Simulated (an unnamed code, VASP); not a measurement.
Two plane-wave programs on KCl

The input INCAR:

```
PREC = Accurate
ENCUT = 520
EDIFF = 1E-6
ISMEAR = 0
SIGMA = 0.05
LREAL = F
LASPH = T
NELM = 100
ALGO = Normal
ISIF = 2
LWAVE = F
LCHARG = F
GGA = PE
NBANDS = 24
```

Contents of KPOINTS:

```
regular mesh
0
Gamma
  6 6 6
```

The input POSCAR:

```
KCl
1.0
    0.0000000000     -3.1153024831     -3.3387468480
   -3.1153024831      0.0000000000     -3.3387468480
    3.1153024831      3.1153024831     -6.6774936960
K Cl
2 2
Direct
    0.0000000000      0.0000000000      0.0000000000
    0.5000000000      0.5000000000      0.5000000000
    0.7500000000      0.7500000000      0.7500000000
    0.2500000000      0.2500000000      0.2500000000
```

Input for the unnamed code:

```yaml
crystal:
  lattice:
    - [0.0, -3.1153024831, -3.338746848]
    - [-3.1153024831, 0.0, -3.338746848]
    - [3.1153024831, 3.1153024831, -6.677493696]
  atoms:
    - { symbol: K, position: [0.0, 0.0, 0.0] }
    - { symbol: K, position: [0.5, 0.5, 0.5] }
    - { symbol: Cl, position: [0.75, 0.75, 0.75] }
    - { symbol: Cl, position: [0.25, 0.25, 0.25] }
basis:
  ecutwfc: 420
kpoints:
  mp_grid: { grid: [6, 6, 6] }
hamiltonian:
  xc: pbe
  pseudopotentials: { kind: paw }
scf:
  occupations: { method: gaussian, width: 0.05 }
output:
  forces: true
  stress: true
  eigenvalues: true
```

Change from the starting cell: mode 4 frozen in at +0.000 Å, strain +e along z and -e/2 along x and y +0.0467.

Alike in both runs: task single point; functional PBE; k mesh 6 × 6 × 6; occupations gaussian, width 0.05 eV; no spin polarisation.

```csv
,VASP,unnamed code
version,VASP 6.6.1,unnamed code
potentials or method,"VASP PAW PBE potentials, release 64 (K_sv, Cl)","scalar-relativistic, plane waves, PAW"
plane-wave cutoff (eV),520,420
valence electrons in the cell,32,32
```

The unnamed code gave:

- gap on the k mesh at the Fermi level (eV): 5.03
- least direct gap on the mesh (eV): 5.03
- pressure (GPa): 0.3
- traceless stress, the component that is largest in VASP (GPa): -1.23

Q: Which values does VASP return?

A: gap on the k mesh at the Fermi level (eV): 5.03; least direct gap on the mesh (eV): 5.03; pressure (GPa): 0.3; traceless stress, the component that is largest in VASP (GPa): -1.26.

How long it took:

- unnamed code: 18 s of wall time on 1 thread of an Arm Neoverse N1, started by `dft run input.yaml --threads 1 --pin off --max-ram 2048MiB --backend cpu --events-out ev --progress --plain --runs-dir out`.

Each run was timed once on a shared host, so it is rough. A time includes anything else that the run computed. The unnamed code was a development build.
